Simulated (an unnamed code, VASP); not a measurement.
**One calculation of GdN, two programs**

Contents of INCAR:

```
PREC     = Accurate       # precision mode
ENCUT    = 800            # plane-wave cutoff, eV
EDIFF    = 1E-6           # SCF threshold, eV
ISMEAR   = 0              # smearing method
SIGMA    = 0.05           # smearing width, eV
LREAL    = False          # projectors in reciprocal space
LASPH    = True           # aspherical terms in the spheres
NELM     = 300            # most SCF steps
ALGO     = All            # electronic algorithm
ISIF     = 2              # what is computed and relaxed
LWAVE    = False          # write WAVECAR
LCHARG   = False          # write CHGCAR
GGA      = PE             # functional
NBANDS   = 18             # bands
GGA_COMPAT= False        
LMAXMIX  = 6              # l up to which the mixer works
ISEARCH  = 1            
KPAR     = 4
```

File KPOINTS:

```
Automatic mesh
0
Gamma
  12 12 12
```

POSCAR

```
GdN
1.0
    0.0000000000      2.4927984091      2.4927984091
    2.4927984091      0.0000000000      2.4927984091
    2.4927984091      2.4927984091      0.0000000000
Gd N
1 1
Direct
    0.5000000000      0.5000000000      0.5000000000
    0.0000000000      0.0000000000      0.0000000000
```

Input for the unnamed code:

```yaml
crystal:
  lattice:
    - [0.0, 2.4927984072, 2.4927984072]
    - [2.4927984072, 0.0, 2.4927984072]
    - [2.4927984072, 2.4927984072, 0.0]
  atoms:
    - { symbol: Gd, position: [0.5, 0.5, 0.5] }
    - { symbol: "N", position: [0.0, 0.0, 0.0] }
basis:
  ecutwfc: 420
  ecutrho_ratio: 4
kpoints:
  mp_grid: { grid: [12, 12, 12] }
hamiltonian:
  xc: pbe
scf:
  occupations: { method: gaussian, width: 0.05 }
output:
  forces: true
  stress: true
  eigenvalues: true
```

Alike in both runs: task single point; functional PBE; k mesh 12 × 12 × 12; occupations gaussian, width 0.05 eV; no spin polarisation.

|  | VASP | unnamed code |
| --- | --- | --- |
| version | VASP 6.6.1 | unnamed code |
| potentials or method | VASP PAW PBE potentials, release 64 (Gd, N) | scalar-relativistic, plane waves, PAW |
| plane-wave cutoff (eV) | 800 | 420 |
| valence electrons in the cell | 23 | 23 |

|  | VASP | unnamed code | unnamed code less VASP |
| --- | --- | --- | --- |
| gap on the k mesh at the Fermi level (eV) | none | none | - |
| pressure (GPa) | -8.6 | -8.9 | -0.36 |

A gap of «none» marks a metal or a gap that the smearing closes. With one functional, cell and mesh, what is left measures potentials, basis and numerics.

Neither program's run includes spin-orbit coupling.

How long it took:

- unnamed code: 0.64 s of wall time on 4 threads of an Arm Neoverse V2, started by `dft run input.yaml --threads 4 --pin off --max-ram 7168MiB --backend cpu --events-out ev --progress --plain --runs-dir out`.

Each run was timed once on a host shared with other jobs, which can slow it. A run may also have computed things that aren't shown. The unnamed code was a development build.
